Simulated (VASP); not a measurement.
Nb:

```
Nb
1.0
    -1.65020    1.65020    1.65020
     1.65020   -1.65020    1.65020
     1.65020    1.65020   -1.65020
Nb
1
Cartesian
  0.0000 0.0000 0.0000
```

| Property | Result |
| --- | --- |
| Program | VASP 6.6.1 |
| Task | relaxation of cell and atoms |
| Functional | RPBE |
| Potentials or basis | VASP PAW PBE potentials, release 64 (Nb_sv) |
| Cutoff | 500 eV |
| k mesh | 13 × 13 × 13 |
| Occupations | fermi-dirac, width 0.1 eV |
| Spin | no spin polarisation |

At the start: pressure 3.9 GPa; volume 17.98 Å³/atom.

Where does the relaxation end?

Over 3 steps the energy falls by 5.1 meV/atom and the volume is 18.40 Å³/atom (+2.4 %); space group Im-3m (No. 229, to 0.1 Å) before and after.

The path:
```
step  energy change (eV)  largest force (eV/Å)  pressure (GPa)  volume (Å³)
   1              0.0000                0.0000            3.92        17.98
   2              0.0093                0.0000           -5.95        19.14
   3             -0.0051                0.0000           -0.03        18.40
```

Final structure:
```
Nb
1.0
    -1.66315    1.66315    1.66315
     1.66315   -1.66315    1.66315
     1.66315    1.66315   -1.66315
Nb
1
Direct
  0.00000 0.00000 0.00000
```

Caveat: the PAW data sets were made with another functional, which shifts forces and pressure a little.

The RPBE cell relaxation behind this took 45 s of wall time on one MPI rank of Intel Xeon (Emerald Rapids). Command: `mpirun -np 1 vasp_std > vasp.out`. The host was shared, so the time is rough.
